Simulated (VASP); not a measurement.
Write the native input for VASP 6.6.1 that does the following.

- Task: single point
- Functional: LDA
- Potentials or basis: VASP PAW LDA potentials, release 64 (Si, S, Se)
- Cutoff: 400 eV
- k mesh: 12 × 12 × 1
- Occupations: fermi-dirac, width 0.02 eV
- Spin: no spin polarisation
- Dipole correction: yes
- Further INCAR settings: ALGO = Normal; EDIFF = 1e-06; NBANDS = 15; NELMDL = -8

The structure of SiSeS lies in POSCAR:

```
SiSeS
1.0
    3.3420022604      0.0000000000      0.0000000000
   -1.6710011302      2.8942588570      0.0000000000
    0.0000000000      0.0000000000     18.7369000000
Si S Se
1 1 1
Direct
    0.0000000000      0.0000000000      0.5040138023
    0.3333333333      0.6666666667      0.5730362669
    0.6666666667      0.3333333333      0.4269637331
```

The input as run:

INCAR

```
PREC     = Accurate       # precision mode
ENCUT    = 400            # plane-wave cutoff, eV
EDIFF    = 1E-6           # SCF threshold, eV
ISMEAR   = -1             # smearing method
SIGMA    = 0.02           # smearing width, eV
LREAL    = F              # projectors in reciprocal space
LASPH    = T              # aspherical terms in the spheres
NELM     = 120            # most SCF steps
ALGO     = Normal         # electronic algorithm
ISIF     = 2              # what is computed and relaxed
LWAVE    = F              # write WAVECAR
LCHARG   = F              # write CHGCAR
LDIPOL   = T            
IDIPOL   = 3            
DIPOL    = 0.5 0.5 0.501
GGA      = CA             # functional
NBANDS   = 15             # bands
GGA_COMPAT= F            
NELMDL   = -8
```

KPOINTS

```
Automatic mesh
0
Gamma
  12 12 1
```

Potentials or basis: VASP PAW LDA potentials, release 64 (Si, S, Se).

Command:

```bash
$ cat potpaw_LDA.64/Si/POTCAR potpaw_LDA.64/S/POTCAR potpaw_LDA.64/Se/POTCAR > POTCAR
$ mpirun -np 1 vasp_std > vasp.out
```

It gave:

| Quantity | Value |
| --- | --- |
| Largest force | 0.047 eV/Å |
| Band gap on the k mesh | 0.54 eV (least direct gap 1.36 eV) |

Caveat: semilocal functionals underestimate gaps, and a narrow one can read as zero.

It took 60 s on 1 thread of Intel Xeon 8481C, on a shared host, peak memory 0.22 GiB.
